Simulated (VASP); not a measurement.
# GaN (I4/mmm) in VASP: single point with HSE06

Aim: the single point of GaN with HSE06.

Program: VASP 6.6.1. These are calculated values, not measurements. Logs are shortened: lines on timing, memory, paths and dates and some standing lists are left out, and cuts for length are marked.

### 1 The cell of the first run

The structure is tetragonal, space group I4/mmm (No. 139). Conventional cell: a = 3.101 Å, b = 3.101 Å, c = 4.069 Å, α = 90.00°, β = 90.00°, γ = 90.00°. Ga (site symmetry 4/mmm) has 6 N at 2.03 to 2.19 Å within 2.7 Å. Within 2.7 Å of N (site symmetry 4/mmm) lie 6 Ga at 2.03 to 2.19 Å.

### 2 Single point, HSE06 (epitaxial xy strain +4.0%)

POSCAR

```
GaN
1.0
    0.0000000000      2.1928558437      2.0342577101
    2.1928558437      0.0000000000      2.0342577101
    2.1928558437      2.1928558437      0.0000000000
Ga N
1 1
Direct
    0.0000000000      0.0000000000      0.0000000000
    0.5000000000      0.5000000000      0.5000000000
```

INCAR.step1

```
SYSTEM = GaN
ALGO = Normal ; EDIFF = 1E-5
ENCUT = 520 ; GGA = PE
ISIF = 2 ; ISMEAR = -1
KPAR = 2 ; LASPH = .TRUE.
LREAL = .FALSE. ; LWAVE = .TRUE.
NBANDS = 16 ; NELM = 100
PREC = Accurate ; SIGMA = 0.02
```

INCAR.step2

```
SYSTEM = GaN
ALGO = Normal ; EDIFF = 1E-6
ENCUT = 520 ; GGA = PE
HFSCREEN = 0.2079 ; ISIF = 2
ISMEAR = -1 ; ISTART = 1
KPAR = 2 ; LASPH = .TRUE.
LCHARG = .TRUE. ; LHFCALC = .TRUE.
LREAL = .FALSE. ; LVHAR = .TRUE.
LWAVE = .FALSE. ; NBANDS = 16
NELM = 100 ; PREC = Accurate
PRECFOCK = Normal ; SIGMA = 0.02
```

KPOINTS

```
k-points
0
G
  8 8 8
  0 0 0
```

Potentials or basis: VASP PAW PBE potentials, release 64 (Ga_d, N).

Started as:

```
> cat potpaw_PBE.64/Ga_d/POTCAR potpaw_PBE.64/N/POTCAR > POTCAR
> cp INCAR.step1 INCAR
> mpirun -np 2 vasp_std > vasp.out
> cp INCAR.step2 INCAR
> mpirun -np 2 vasp_std > vasp.out
```

OUTCAR:

```text
SYSTEM = GaN
   EDIFF = 1E-6
   ENCUT = 520
   GGA = PE
   HFSCREEN = 0.2079
   ISIF = 2
   ISMEAR = -1
   ISTART = 1
   LASPH = .TRUE.
   LHFCALC = .TRUE.
   LREAL = .FALSE.
   NELM = 100
   PREC = Accurate
   PRECFOCK = Normal

 ion  position               nearest neighbor table
   1  0.000  0.000  0.000-   2 2.03   2 2.03   2 2.19   2 2.19   2 2.19   2 2.19
   2  0.500  0.500  0.500-   1 2.03   1 2.03   1 2.19   1 2.19   1 2.19   1 2.19

  LATTYP: Found a body centered tetragonal cell.
 ALAT       =     3.1011664745
 C/A-ratio  =     1.3119306731

  Lattice vectors:

 A1 = (   0.0000000000,  -2.1928558437,  -2.0342577101)
 A2 = (   0.0000000000,   2.1928558437,  -2.0342577101)
 A3 = (   2.1928558437,   0.0000000000,   2.0342577101)

Analysis of symmetry for initial positions (statically):
=====================================================================
 Subroutine PRICEL returns:
 Original cell was already a primitive cell.

 Routine SETGRP: Setting up the symmetry group for a
 body centered tetragonal supercell.

 Subroutine GETGRP returns: Found 16 space group operations
 (whereof 16 operations were pure point group operations)
 out of a pool of 16 trial point group operations.

The static configuration has the point symmetry D_4h.

Analysis of symmetry for dynamics (positions and initial velocities):
=====================================================================
 Subroutine PRICEL returns:
 Original cell was already a primitive cell.

 Routine SETGRP: Setting up the symmetry group for a
 body centered tetragonal supercell.

 Subroutine GETGRP returns: Found 16 space group operations
 (whereof 16 operations were pure point group operations)
 out of a pool of 16 trial point group operations.

The dynamic configuration has the point symmetry D_4h.

 Subroutine INISYM returns: Found 16 space group operations
 (whereof 16 operations are pure point group operations),
 and found     1 'primitive' translations

----------------------------------------------------------------------------------------

                                     Primitive cell

[... 91 lines left out ...]
   LREAL  =      F    real-space projection
   EDIFFG = 0.1E-04   stopping-criterion for IOM
   NSW    =      0    number of steps for IOM
   IBRION =     -1    ionic relax: 0-MD 1-quasi-New 2-CG
   NFREE  =      0    steps in history (QN), initial steepest desc. (CG)
   ISIF   =      2    stress and relaxation
   ISYM   =      3    0-nonsym 1-usesym 2-fastsym
   POTIM  = 0.5000    time-step for ionic-motion
   TEBEG  =    0.0;   TEEND  =   0.0 temperature during run
   PSTRESS=    0.0 pullay stress
   NELECT =      18.0000    total number of electrons
   NUPDOWN=      -1.0000    fix difference up-down
   EMIN   =  10.00;   EMAX   =-10.00  energy-range for DOS
   EFERMI =   0.00;   METHOD = LEGACY
   ISMEAR =    -1;   SIGMA  =   0.02  broadening in eV -4-tet -1-fermi 0-gaus
   EFERMI_NEDOS =   21; number of points for ismear=-14 and -15
   IALGO  =     38    algorithm
   IMIX   =      1    mixing-type and parameters
     AMIX     =   0.40;   BMIX     =  1.00
     AMIX_MAG =   1.60;   BMIX_MAG =  1.00
  volume/ion in A,a.u.               =       9.78        66.01
  Fermi-wavevector in a.u.,A,eV,Ry     =   1.592259  3.008933 34.494683  2.535288
  Thomas-Fermi vector in A             =   2.690672
   LORBIT       =      0    0 simple, 1 ext, 2 COOP (PROOUT), +10 PAW based schemes
   GGA     = PE    functional components
   LHFCALC =     T    Hartree Fock is set to
   PRECFOCK=normal    Normal, Fast or Accurate (Low or Medium for compatibility)
   ENCUT4O =  -1.0   cutoff for four orbital integrals eV
   NKREDX  =     1    reduce k-point grid by
   NKREDY  =     1    reduce k-point grid by
   NKREDZ  =     1    reduce k-point grid by
   AEXX    =    0.2500 exact exchange contribution
   HFSCREEN=    0.2079 screening length (either q_TF or 0.3 A-1)
   HFSCREENC=   0.2079 screening length for correlation (either q_TF or 0.3 A-1)
   ENCUTFOCK=  -1.0 apply spherical cutoff to Coloumb kernel
   IVDW    =     0    specifies the selected vdW correction
   LEPSILON=     F    determine dielectric tensor
   LRPA    =     F    only Hartree local field effects (RPA)
 non-spin polarized calculation
  energy-cutoff  :      520.00
  volume of cell :       19.56
 maximum number of plane-waves:       542
 NGX is ok and might be reduce to    24

 number of electron      18.0000002 magnetization

 Free energy of the ion-electron system (eV)
  ---------------------------------------------------
  ext. energy  EPLUGINS =         0.00000000
  ---------------------------------------------------
  free energy    TOTEN  =       -13.72977876 eV

  energy without entropy =      -13.72977876  energy(sigma->0) =      -13.72977876

 E-fermi :   7.1630     XC(G=0): -10.4913

 val. band max:        6.6943454639   @ k =  -0.2500   0.0000   0.1250
 cond. band min:       7.9405551030   @ k =   0.5000   0.5000   0.0000
 fundamental gap:      1.2462096390
 Fermi energy:         7.1630123806

 k-point     1 :       0.0000    0.0000    0.0000
  band No.  band energies     occupation
      1     -11.9211      2.00000
      2      -9.6045      2.00000
      3      -9.5931      2.00000
      4      -9.5931      2.00000
      5      -9.5760      2.00000
      6      -9.4792      2.00000
[... 433 lines left out ...]
      3      -9.6563      2.00000
      4      -9.5323      2.00000
      5      -9.4248      2.00000
      6      -8.9198      2.00000
[... 8 lines left out ...]
     15      27.3799      0.00000
     16      30.0232      0.00000

 [... further k-points ...]

------------------------ aborting loop because EDIFF is reached ----------------------------------------

  FORCE on cell =-STRESS in cart. coord.  units (eV):
  Direction    XX          YY          ZZ          XY          YZ          ZX
  --------------------------------------------------------------------------------------
  -------------------------------------------------------------------------------------
  Total       -1.4054725     -1.4054725     -0.0819462      0.0000000      0.0000000     -0.0000000
  in kB     -115.1003940   -115.1003940     -6.7109422      0.0000000      0.0000000     -0.0000000
  external PRESSURE =     -78.9705767 kB  Pullay stress =       0.0000000 kB

 VOLUME and BASIS-vectors are now :
 -----------------------------------------------------------------------------
  energy-cutoff  :      520.00
  volume of cell :       19.56
      direct lattice vectors                 reciprocal lattice vectors
     0.000000000  2.192855844  2.034257710    -0.228013164  0.228013164  0.245789900
     2.192855844  0.000000000  2.034257710     0.228013164 -0.228013164  0.245789900
     2.192855844  2.192855844  0.000000000     0.228013164  0.228013164 -0.245789900

 POSITION                                       TOTAL-FORCE (eV/Angst)
 -----------------------------------------------------------------------------------
      0.00000      0.00000      0.00000         0.000000      0.000000      0.000000
      2.19286      2.19286      2.03426         0.000000      0.000000     -0.000000
 -----------------------------------------------------------------------------------
    total drift:                               -0.000000     -0.000000      0.000000

  FREE ENERGIE OF THE ION-ELECTRON SYSTEM (eV)
  ---------------------------------------------------
  free  energy   TOTEN  =       -13.7297787553 eV

  energy  without entropy=      -13.7297787553  energy(sigma->0) =      -13.72977876
```

OSZICAR.step1:

```text
N       E                     dE             d eps       ncg     rms          rms(c)
DAV:   1     0.779729907764E+02    0.77973E+02   -0.93213E+03  2152   0.207E+03
DAV:   2    -0.828237473085E+01   -0.86255E+02   -0.80181E+02  2176   0.324E+02
DAV:   3    -0.129454879668E+02   -0.46631E+01   -0.46421E+01  2120   0.644E+01
DAV:   4    -0.129888797811E+02   -0.43392E-01   -0.43388E-01  2448   0.661E+00
DAV:   5    -0.129894070758E+02   -0.52729E-03   -0.52729E-03  2232   0.668E-01    0.732E+00
DAV:   6    -0.111903004996E+02    0.17991E+01   -0.45171E+00  2672   0.392E+01    0.241E+00
DAV:   7    -0.111833249415E+02    0.69756E-02   -0.24162E-01  2184   0.549E+00    0.157E+00
DAV:   8    -0.111701173660E+02    0.13208E-01   -0.39218E-02  2112   0.232E+00    0.596E-01
DAV:   9    -0.111678680104E+02    0.22494E-02   -0.80709E-03  2320   0.191E+00    0.135E-01
DAV:  10    -0.111678991890E+02   -0.31179E-04   -0.86557E-04  2376   0.402E-01    0.495E-02
DAV:  11    -0.111678736978E+02    0.25491E-04   -0.11043E-04  2528   0.155E-01    0.116E-02
DAV:  12    -0.111678752159E+02   -0.15180E-05   -0.76999E-06  1360   0.534E-02
   1 F= -.11167875E+02 E0= -.11167724E+02  d E =-.302798E-03
```

Wall time 1.5 h (2 MPI ranks of Intel Xeon Platinum 8488C (Sapphire Rapids), shared host); peak memory 0.25 GiB.

What came out:

- Free energy: -13.7298 eV
- Pressure: -7.9 GPa
- Band gap on the k mesh: 1.25 eV (least direct gap 3.37 eV)

Caveat: the cell differs from its parent crystal (epitaxial xy strain +4.0%); the stress differs along the axes, from -12 to -1 GPa; the structure was generated, so it needn't be the stable form of GaN; the PAW data sets were made with another functional, which shifts forces and pressure a little. A k mesh can miss the band edges.
